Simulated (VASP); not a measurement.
# SnO in VASP: further runs

The runs below take SnO through single point, with PBE+D3(BJ).

Everything below comes from runs of VASP 6.6.1. Logs are shortened: lines on timing, memory, paths and dates and some standing lists are left out, and cuts for length are marked.

### 1 The cell of the first run

The cell holds a slab with vacuum, 4 atoms: a = 3.820 Å, b = 3.820 Å, c = 22.226 Å, α = 90.00°, β = 90.00°, γ = 90.00°.

### 2 Single point, PBE+D3(BJ)

Contents of INCAR:

```
PREC     = Accurate       # precision mode
ENCUT    = 520            # plane-wave cutoff, eV
EDIFF    = 1E-6           # SCF threshold, eV
ISMEAR   = 0              # smearing method
SIGMA    = 0.05           # smearing width, eV
LREAL    = False          # projectors in reciprocal space
LASPH    = True           # aspherical terms in the spheres
NELM     = 120            # most SCF steps
ALGO     = Normal         # electronic algorithm
ISIF     = 2              # what is computed and relaxed
LWAVE    = False          # write WAVECAR
LCHARG   = False          # write CHGCAR
LDIPOL   = True         
IDIPOL   = 3            
DIPOL    = 0.5 0.5 0.256
GGA      = PE             # functional
IVDW     = 12             # dispersion correction
NBANDS   = 28             # bands
GGA_COMPAT= False        
NELMDL   = -8
```

Contents of KPOINTS:

```
Automatic mesh
0
Gamma
  7 7 1
```

Contents of POSCAR:

```
SnO
1.0
    3.8201526697      0.0002954396      0.0000000000
   -0.0003145245      3.8201526682      0.0000000000
    0.0000000000      0.0000000000     22.2260755522
Sn O
2 2
Direct
    0.9999453086      0.9999453086      0.2024648926
    0.4999453086      0.4999453086      0.3087831570
    0.9999461247      0.4999461247      0.2556240248
    0.4999461247      0.9999461247      0.2556240248
```

Potentials or basis: VASP PAW PBE potentials, release 64 (Sn_d, O).

Command:

```
$ cat potpaw_PBE.64/Sn_d/POTCAR potpaw_PBE.64/O/POTCAR > POTCAR
$ mpirun -np 1 vasp_std > vasp.out
```

OUTCAR:

```text
PREC = Accurate
   ENCUT = 520
   EDIFF = 1E-6
   ISMEAR = 0
   LREAL = False
   LASPH = True
   NELM = 120
   ISIF = 2
   GGA = PE
   IVDW = 12
   NELMDL = -8
 IVDW          = 12

 ion  position               nearest neighbor table
   1  1.000  1.000  0.202-   4 2.25   3 2.25   4 2.25   3 2.25   2 3.59   2 3.59   2 3.59   2 3.59

   2  0.500  0.500  0.309-   3 2.25   4 2.25   3 2.25   4 2.25   1 3.59   1 3.59   1 3.59   1 3.59

   3  1.000  0.500  0.256-   2 2.25   1 2.25   2 2.25   1 2.25
   4  0.500  1.000  0.256-   1 2.25   2 2.25   1 2.25   2 2.25

  LATTYP: Found a simple tetragonal cell.
 ALAT       =     3.8201526811
 C/A-ratio  =     5.8181118420

  Lattice vectors:

 A1 = (   3.8201526697,   0.0002954396,   0.0000000000)
 A2 = (  -0.0003145245,   3.8201526682,   0.0000000000)
 A3 = (   0.0000000000,   0.0000000000,  22.2260755522)

Analysis of symmetry for initial positions (statically):
=====================================================================
 Subroutine PRICEL returns:
 Original cell was already a primitive cell.

 Routine SETGRP: Setting up the symmetry group for a
 simple tetragonal supercell.

 Subroutine GETGRP returns: Found 16 space group operations
 (whereof  2 operations were pure point group operations)
 out of a pool of 16 trial point group operations.

The static configuration has the point symmetry C_1h.
 The point group associated with its full space group is D_4h.

Analysis of symmetry for dynamics (positions and initial velocities):
=====================================================================
 Subroutine PRICEL returns:
 Original cell was already a primitive cell.

 Routine SETGRP: Setting up the symmetry group for a
 simple tetragonal supercell.

 Subroutine GETGRP returns: Found 16 space group operations
 (whereof  2 operations were pure point group operations)
 out of a pool of 16 trial point group operations.

The dynamic configuration has the point symmetry C_1h.
 The point group associated with its full space group is D_4h.

 Subroutine INISYM returns: Found 16 space group operations
 (whereof  2 operations are pure point group operations),
 and found     1 'primitive' translations

----------------------------------------------------------------------------------------

                                     Primitive cell

  volume of cell :     324.3577

  direct lattice vectors                    reciprocal lattice vectors
     3.820152670  0.000295440  0.000000000     0.261769641  0.000021552  0.000000000
[... 84 lines left out ...]
   TEBEG  =    0.0;   TEEND  =   0.0 temperature during run
   PSTRESS=    0.0 pullay stress
   NELECT =      40.0000    total number of electrons
   NUPDOWN=      -1.0000    fix difference up-down
   EMIN   =  10.00;   EMAX   =-10.00  energy-range for DOS
   EFERMI =   0.00;   METHOD = LEGACY
   ISMEAR =     0;   SIGMA  =   0.05  broadening in eV -4-tet -1-fermi 0-gaus
   EFERMI_NEDOS =   21; number of points for ismear=-14 and -15
   IALGO  =     38    algorithm
   IMIX   =      4    mixing-type and parameters
     AMIX     =   0.40;   BMIX     =  1.00
     AMIX_MAG =   1.60;   BMIX_MAG =  1.00
  volume/ion in A,a.u.               =      81.09       547.22
  Fermi-wavevector in a.u.,A,eV,Ry     =   0.814867  1.539875  9.034381  0.664008
  Thomas-Fermi vector in A             =   1.924852
   LORBIT       =      0    0 simple, 1 ext, 2 COOP (PROOUT), +10 PAW based schemes
   GGA     = PE    functional components
   LHFCALC =     F    Hartree Fock is set to
   AEXX    =    0.0000 exact exchange contribution
   IVDW    =    12    specifies the selected vdW correction
   LEPSILON=     F    determine dielectric tensor
   LRPA    =     F    only Hartree local field effects (RPA)
 non-spin polarized calculation
 Gauss-broadening in eV      SIGMA  =   0.05
  energy-cutoff  :      520.00
  volume of cell :      324.36
 maximum number of plane-waves:      8769
   NGX = 15   NGY = 15   NGZ = 83

 dipolmoment           0.000000      0.000000      0.000000 electrons x Angstroem

 number of electron      39.9999984 magnetization

 dipolmoment           0.000000      0.000000     -0.000000 electrons x Angstroem

 Free energy of the ion-electron system (eV)
  ---------------------------------------------------
  ext. energy  EPLUGINS =         0.00000000
  ---------------------------------------------------
  free energy    TOTEN  =       -22.57808060 eV

  energy without entropy =      -22.57808060  energy(sigma->0) =      -22.57808060

 E-fermi :  -2.7107     XC(G=0):  -2.8606

 val. band max:       -2.9371114974   @ k =   0.1429   0.1429   0.0000
 cond. band min:       0.1263677337   @ k =   0.4286   0.4286   0.0000
 fundamental gap:      3.0634792311
 Fermi energy:        -2.7106703171

 k-point     1 :       0.0000    0.0000    0.0000
  band No.  band energies     occupation
      1     -23.5165      2.00000
      2     -23.1557      2.00000
      3     -23.1176      2.00000
      4     -23.1176      2.00000
      5     -23.1024      2.00000
      6     -23.0724      2.00000
[... 299 lines left out ...]
     27       4.4298      0.00000
     28       4.4523      0.00000

------------------------ aborting loop because EDIFF is reached ----------------------------------------

 vacuum level on the upper side and lower side of the slab       (xc-potential included)        -0.007        -0.007

 Edisp (eV)   -0.54896

 E8    (eV) :    -0.2481

  FORCE on cell =-STRESS in cart. coord.  units (eV):
  Direction    XX          YY          ZZ          XY          YZ          ZX
  --------------------------------------------------------------------------------------
  -------------------------------------------------------------------------------------
  Total       0.10663     0.10663     0.15953    -0.00000     0.00000     0.00000
  in kB       0.52669     0.52669     0.78800    -0.00000     0.00000     0.00000
  external pressure =        0.61 kB  Pullay stress =        0.00 kB

 VOLUME and BASIS-vectors are now :
 -----------------------------------------------------------------------------
  energy-cutoff  :      520.00
  volume of cell :      324.36
      direct lattice vectors                 reciprocal lattice vectors
     3.820152670  0.000295440  0.000000000     0.261769641  0.000021552  0.000000000
    -0.000314525  3.820152668  0.000000000    -0.000020245  0.261769641  0.000000000
     0.000000000  0.000000000 22.226075552     0.000000000  0.000000000  0.044992198

 POSITION                                       TOTAL-FORCE (eV/Angst)
 -----------------------------------------------------------------------------------
      3.81963      3.82024      4.50000         0.000000     -0.000000     -0.097447
      1.90971      1.91002      6.86304         0.000000     -0.000000      0.097447
      3.81979      1.91017      5.68152        -0.000000     -0.000000      0.000000
      1.90956      3.82009      5.68152        -0.000000      0.000000      0.000000
 -----------------------------------------------------------------------------------
    total drift:                               -0.006981     -0.006982     -0.000035

  FREE ENERGIE OF THE ION-ELECTRON SYSTEM (eV)
  ---------------------------------------------------
  free  energy   TOTEN  =       -23.1270429773 eV

  energy  without entropy=      -23.1270429773  energy(sigma->0) =      -23.12704298

 vacuum level on the upper side and lower side of the slab         2.459         2.459
```

Run time: 4.3 min. Hardware: 1 thread of Intel Xeon 8259CL, shared host; peak memory 0.38 GiB.

What came out:

* Free energy: -23.1270 eV
* Largest force: 0.097 eV/Å
* Band gap on the k mesh: 3.06 eV (least direct gap 3.14 eV)
* Dispersion energy per atom: -0.137 eV

Forces in eV/Å, atoms in the order of the input:
```
Sn   0.000  0.000 -0.097
Sn   0.000  0.000  0.097
O    0.000  0.000  0.000
O    0.000  0.000  0.000
```

Caveat: spin-orbit coupling is left out, which moves the levels of the heavy elements.

### 3 Single point, PBE+D3(BJ) (a layer taken out of the bulk)

Contents of INCAR:

```
ALGO = Normal
DIPOL = 0.5 0.5 0.500
EDIFF = 1E-6
ENCUT = 520
GGA = PE
IDIPOL = 3
ISIF = 2
ISMEAR = 0
IVDW = 12
LASPH = T
LCHARG = T
LDIPOL = T
LELF = T
LREAL = F
LVACPOTAV = T
LVHAR = T
LWAVE = F
NBANDS = 28
NELM = 100
PREC = Accurate
SIGMA = 0.02
```

Contents of KPOINTS:

```
k-points
0
Gamma
  6 6 1
```

Contents of POSCAR:

```
SnO
1.0
    3.8201526160      0.0002954389      0.0000000000
   -0.0003145156      3.8201526145      0.0000000000
    0.0000000000      0.0000000000     30.6342787095
Sn O
2 2
Direct
    0.9999453016      0.9999453016      0.4614314762
    0.4999453016      0.4999453016      0.5385685238
    0.9999461184      0.4999461184      0.5000000000
    0.4999461184      0.9999461184      0.5000000000
```

Potentials or basis: VASP PAW PBE potentials, release 64 (Sn_d, O).

Command:

```
$ cat potpaw_PBE.64/Sn_d/POTCAR potpaw_PBE.64/O/POTCAR > POTCAR
$ mpirun -np 1 vasp_std > vasp.out
```

Wall time 1.9 min (1 thread of AMD EPYC 9R45 (Zen 5), shared host); peak memory 0.43 GiB.

It converged, with:

| Quantity | Value |
| --- | --- |
| Free energy | -23.1265 eV |
| Largest force | 0.098 eV/Å |
| Band gap on the k mesh | 3.09 eV (least direct gap 3.14 eV) |
| Dispersion energy per atom | -0.137 eV |

Forces on the atoms (eV/Å):
```
Sn   0.000  0.000 -0.098
Sn   0.000  0.000  0.098
O    0.000  0.000  0.000
O    0.000  0.000  0.000
```

Levels at points of the mesh, in eV from the valence-band top:
```
           k point  band 18  band 19  band 20  band 21  band 22  band 23
(0.00, 0.00, 0.00)    -1.68    -1.68    -0.05     3.09     3.15     5.22
(0.50, 0.00, 0.00)    -3.31    -0.52    -0.52     3.21     3.21     5.79
(0.50, 0.50, 0.00)    -1.03    -0.66    -0.66     3.12     3.12     5.23
```

Caveat: the cell differs from its parent crystal (a layer taken out of the bulk); spin-orbit coupling is left out, which moves the levels of the heavy elements.

### 4 Single point, PBE+D3(BJ) (a layer taken out of the bulk)

Contents of INCAR:

```
SYSTEM = SnO
  ALGO = Normal
  DIPOL = 0.5 0.5 0.500
  EDIFF = 1E-6
  ENCUT = 520
  GGA = PE
  IDIPOL = 3
  ISIF = 2
  ISMEAR = 0
  IVDW = 12
  LASPH = .True.
  LCHARG = .False.
  LDIPOL = .True.
  LREAL = .False.
  LWAVE = .False.
  NBANDS = 28
  NELM = 60
  PREC = Accurate
  SIGMA = 0.02
```

Contents of KPOINTS:

```
k-points
0
Gamma
  6 6 1
  0 0 0
```

Contents of POSCAR:

```
SnO
1.0
    3.8358045200      0.0000000000      0.0000000000
   -0.0006124536      3.8358044711      0.0000000000
    0.0000000000      0.0000000000     30.6342787095
Sn O
2 2
Direct
    0.9999079140      0.9999079140      0.4621806118
    0.4999188331      0.4999188331      0.5378193882
    0.9999757505      0.4999803425      0.5000003003
    0.4999803425      0.9999757505      0.5000003003
```

Command:

```
$ cat potpaw_PBE.64/Sn_d/POTCAR potpaw_PBE.64/O/POTCAR > POTCAR
$ mpirun -np 1 vasp_std > vasp.out
```

Run time: 2.4 min. Hardware: 1 thread of AMD EPYC 9R45 (Zen 5), shared host; peak memory 0.53 GiB.

Results (log left out):

- Free energy: -23.1167 eV
- Largest force: 0.420 eV/Å
- Band gap on the k mesh: 2.97 eV (least direct gap 3.01 eV)
- Dispersion energy per atom: -0.136 eV

Forces in eV/Å, atoms in the order of the input:
```
Sn   0.001  0.001 -0.420
Sn   0.001  0.001  0.420
O   -0.001 -0.001  0.000
O   -0.001 -0.001  0.000
```

Levels at points of the mesh, in eV from the valence-band top:
```tsv
k point	band 16	band 17	band 18	band 19	band 20	band 21	band 22	band 23	band 24	band 25
(0.00, 0.00, 0.00)	-3.70	-2.17	-1.86	-1.86	-0.04	2.97	3.00	5.18	5.24	5.54
(0.50, 0.00, 0.00)	-3.81	-3.47	-3.47	-0.53	-0.53	3.23	3.23	5.69	5.69	7.22
(0.50, 0.50, 0.00)	-3.93	-1.21	-1.21	-0.68	-0.68	3.13	3.13	5.25	5.25	6.55
```

Caveat: the cell differs from its parent crystal (a layer taken out of the bulk); spin-orbit coupling is left out, which moves the levels of the heavy elements.

### 5 Overview

| cell | k mesh | smearing | gap on the mesh (eV) | largest force (eV/Å) |
| --- | --- | --- | --- | --- |
| a = 3.820, b = 3.820, c = 22.226 Å, 4 atoms, atomic positions A | 7 × 7 × 1 | gaussian 0.05 eV | 3.06 | 0.10 |
| a = 3.820, b = 3.820, c = 30.634 Å, 4 atoms, atomic positions A | 6 × 6 × 1 | gaussian 0.02 eV | 3.09 | 0.10 |
| a = 3.836, b = 3.836, c = 30.634 Å, 4 atoms, atomic positions B | 6 × 6 × 1 | gaussian 0.02 eV | 2.97 | 0.42 |

Alike in all rows: task single point; level PBE+D3(BJ); potentials or basis VASP PAW PBE potentials, release 64 (Sn_d, O); no spin polarisation; cutoff (eV) 520.

Caveats: spin-orbit coupling is left out, which moves the levels of the heavy elements.

Total energies depend on the potentials used, so only differences within one code and one set of settings carry meaning.
